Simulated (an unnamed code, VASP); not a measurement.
**One calculation of LiFeN, two programs**

The input INCAR:

```
SYSTEM = LiFeN
PREC = Accurate ; ENCUT = 520
EDIFF = 1E-6 ; ISMEAR = -1
SIGMA = 0.05 ; LREAL = .False.
LASPH = .True. ; NELM = 150
ALGO = Normal ; ISIF = 2
LWAVE = .False. ; LCHARG = .False.
ISPIN = 2 ; MAGMOM = 0 2.4 0
LORBIT = 11 ; LMAXMIX = 4
LDAU = .True. ; LDAUTYPE = 2
LDAUL = -1 2 -1 ; LDAUU = 0 3.5 0
LDAUJ = 0 0 0 ; LDAUPRINT = 1
GGA = CA ; NBANDS = 19
```

Contents of KPOINTS:

```
regular mesh
0
Gamma
  13 13 8
  0 0 0
```

The input POSCAR:

```
LiFeN
1.0
    3.0385880000      0.0000000000      0.0000000000
   -1.5192940000      2.6314950200      0.0000000000
    0.0000000000      0.0000000000      4.3162630154
Li Fe N
1 1 1
Direct
    0.3333333333      0.6666666667      0.0000000000
    0.6666666667      0.3333333333      0.5000000000
    0.3333333333      0.6666666667      0.5000000000
```

Input for the unnamed code:

```yaml
crystal:
  lattice:
    - [3.038588, 0.0, 0.0]
    - [-1.519294, 2.63149502, 0.0]
    - [0.0, 0.0, 4.316263015410246]
  atoms:
    - { symbol: Li, position: [0.3333333333333333, 0.6666666666666666, 0.0] }
    - { symbol: Fe, position: [0.6666666666666666, 0.3333333333333333, 0.5], spin: 2.4 }
    - { symbol: "N", position: [0.3333333333333333, 0.6666666666666666, 0.5] }
basis:
  ecutwfc: 557.833418042754
kpoints:
  mp_grid:
    grid: [13, 13, 8]
hamiltonian:
  xc: lda
  hubbard:
    - { species: Fe, l: d, u_eff: 3.5 }
magnetization:
  spin_polarized: true
scf:
  convergence:
    dr2_threshold: 1.0e-10
  occupations:
    method: fermi_dirac
    width: 0.05
```

Alike in both runs: task single point; functional LDA; k mesh 13 × 13 × 8; occupations fermi-dirac, width 0.05 eV; collinear spin; Hubbard terms Fe d U = 3.5 eV.

|  | VASP | unnamed code |
| --- | --- | --- |
| version | VASP 6.6.1 | unnamed code |
| potentials or method | VASP PAW LDA potentials, release 64 (Li_sv, Fe, N), cutoff 520 eV | plane waves, PAW |
| valence electrons in the cell | 16 | 24 |

```csv
,VASP,unnamed code,unnamed code less VASP
net moment per atom (μB),0.95,0.96,+0.005
size of the moment on the site where the two differ most (μB),2.79,2.34,-0.448
```

LDA's correlation is that of Perdew and Zunger in VASP and of Perdew and Wang (1992) in the unnamed code. Site moments also hang on the region over which each program counts them. The programs project onto different local orbitals, so the same U acts differently, and such runs can settle in different states. VASP's potentials hold 16 valence electrons a cell and the unnamed code's 24, so a difference there can come from the potentials and not from the codes. The unnamed code's warnings: filled band counts differ across k points, structure snapped to symmetry.

Noted on VASP's run: the cutoff is under 1.25 times that of the potentials, so the pressure is a little rough.
